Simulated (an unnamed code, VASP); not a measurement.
**MnO in VASP and in the unnamed code**

```
Mn O
1.0
     0.00000    2.22391    2.22391
     2.22391    0.00000    2.22391
     2.22391    2.22391    0.00000
Mn O
1 1
Direct
  0.00000 0.00000 0.00000
  0.50000 0.50000 0.50000
```

Alike in both runs: task relaxation of cell and atoms; functional PBE; k mesh 22 × 22 × 22; occupations gaussian, width 0.1 eV; collinear spin.

|  | VASP | unnamed code |
| --- | --- | --- |
| version | VASP 6.6.1 | unnamed code |
| potentials or method | VASP PAW PBE potentials, release 64 (Mn_pv, O) | scalar-relativistic, plane waves, PAW |
| plane-wave cutoff (eV) | 600 | 420 |
| valence electrons in the cell | 19 | 21 |

|  | VASP | unnamed code | unnamed code less VASP |
| --- | --- | --- | --- |
| gap on the k mesh at the Fermi level, each at its own relaxed structure (eV) | none | none | - |
| net moment per atom (μB) | 2.38 | 2.38 | 0.000 |
| size of the moment on the site where the two differ most (μB) | 4.32 | 4.04 | -0.286 |
| relaxed volume (Å³/atom) | 10.96 | 10.96 | 0.000 |
| relaxed length of the cell vector where the two differ most in proportion (Å) | 3.141 | 3.141 | 0.0000 |

Site moments also hang on the region over which each program counts them. A gap of «none» marks a metal or a gap that the smearing closes. VASP's potentials hold 19 valence electrons a cell and the unnamed code's 21, so a difference there can come from the potentials and not from the codes.

How long it took:

- unnamed code: 101 s of wall time on 1 thread of an Intel Xeon Platinum 8259CL (Skylake/Cascade Lake), started by `dft run input.yaml --threads 1 --pin off --max-ram 2560MiB --backend cpu --events-out ev --progress --plain --runs-dir out`.

Each time is that of a single run on a host shared with other jobs, which can slow it. The unnamed code's time covers its whole relaxation, of 4 steps. The unnamed code was a development build.
